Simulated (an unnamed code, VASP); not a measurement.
Given: the input of a run of the unnamed code on GdO.

input

```
crystal:
  lattice:
    - [0.0, 2.7, 2.7]
    - [2.7, 0.0, 2.7]
    - [2.7, 2.7, 0.0]
  atoms:
    - { symbol: Gd, position: [0.0, 0.0, 0.0], spin: 7.0 }
    - { symbol: O, position: [0.75, 0.75, 0.75] }
hamiltonian:
  xc: { exchange: pbesol, correlation: pbesol, exx: { coeff: 0.25 } }
  pseudopotentials: { kind: paw }
magnetization:
  spin_polarized: true
kpoints:
  mp_grid: { grid: [5, 5, 5] }
scf:
  occupations: { method: fermi_dirac, width: 0.05 }
output:
  forces: true
  stress: true
  eigenvalues: true
```

Q: Translate it to VASP 6.6.1. Potentials there: VASP PAW PBE potentials, release 64 (Gd, O).

A: As run (the cutoff follows the program's own potentials):

Contents of POSCAR:

```
GdO
1.0
    0.0000000000      2.7000000000      2.7000000000
    2.7000000000      0.0000000000      2.7000000000
    2.7000000000      2.7000000000      0.0000000000
Gd O
1 1
Direct
    0.0000000000      0.0000000000      0.0000000000
    0.7500000000      0.7500000000      0.7500000000
```

File INCAR.step1:

```
PREC = Accurate ; ENCUT = 520
EDIFF = 1E-5 ; ISMEAR = -1
SIGMA = 0.05 ; LREAL = False
LASPH = True ; NELM = 150
ALGO = Normal ; ISIF = 2
LWAVE = True ; LCHARG = False
ISPIN = 2 ; MAGMOM = 7 0
LORBIT = 11 ; LMAXMIX = 6
GGA = PE ; NBANDS = 23
KPAR = 4
```

The input INCAR.step2:

```
PREC = Accurate ; ENCUT = 520
EDIFF = 1E-6 ; ISMEAR = -1
SIGMA = 0.05 ; LREAL = False
LASPH = True ; NELM = 150
ALGO = Normal ; ISIF = 2
LWAVE = False ; LCHARG = False
ISPIN = 2 ; MAGMOM = 7 0
LORBIT = 11 ; LMAXMIX = 6
GGA = PS ; LHFCALC = True
AEXX = 0.25 ; PRECFOCK = Normal
ISTART = 1 ; NBANDS = 23
KPAR = 4
```

Contents of KPOINTS:

```
regular mesh
0
Gamma
  5 5 5
```

Potentials or basis: VASP PAW PBE potentials, release 64 (Gd, O).

Launch:

```sh
$ cat potpaw_PBE.64/Gd/POTCAR potpaw_PBE.64/O/POTCAR > POTCAR
$ cp INCAR.step1 INCAR
$ mpirun -np 4 vasp_std > vasp.out
$ cp INCAR.step2 INCAR
$ mpirun -np 4 vasp_std > vasp.out
```

Both were run:

|  | VASP | unnamed code | unnamed code less VASP |
| --- | --- | --- | --- |
| gap on the k mesh at the Fermi level (eV) | none | none | - |
| pressure (GPa) | -4.8 | -4.9 | -0.04 |
| net moment per atom (μB) | 3.99 | 3.99 | 0.000 |
| size of the moment on the site where the two differ most (μB) | 7.08 | 7.03 | -0.047 |

VASP's potentials were made for PBE, not for PBEsol-based global hybrid with 25 % exact exchange. Site moments also hang on the region over which each program counts them. A gap of «none» marks a metal or a gap that the smearing closes.

The k mesh is coarse, so the values compare programs but aren't converged. Neither program's run includes spin-orbit coupling. Noted on the unnamed code's run: the magnetic or orbital state may not be the lowest.

How long it took:

|  | unnamed code | VASP |
| --- | --- | --- |
| wall time | 26 s | not given |
| run on | 2 threads | 4 cores (one MPI rank each) |
| processor | AMD EPYC 7R13 (Zen 3) | AMD EPYC 7R13 (Zen 3) |
| GPUs | 1 NVIDIA H100 GPU | none |
| launch command | not recorded | `mpirun -np 4 vasp_std > vasp.out` |

Each run was timed once on a host shared with other jobs, which can slow it. A time includes anything else that the run computed. The unnamed code was a development build. These times show the scale of the cost.
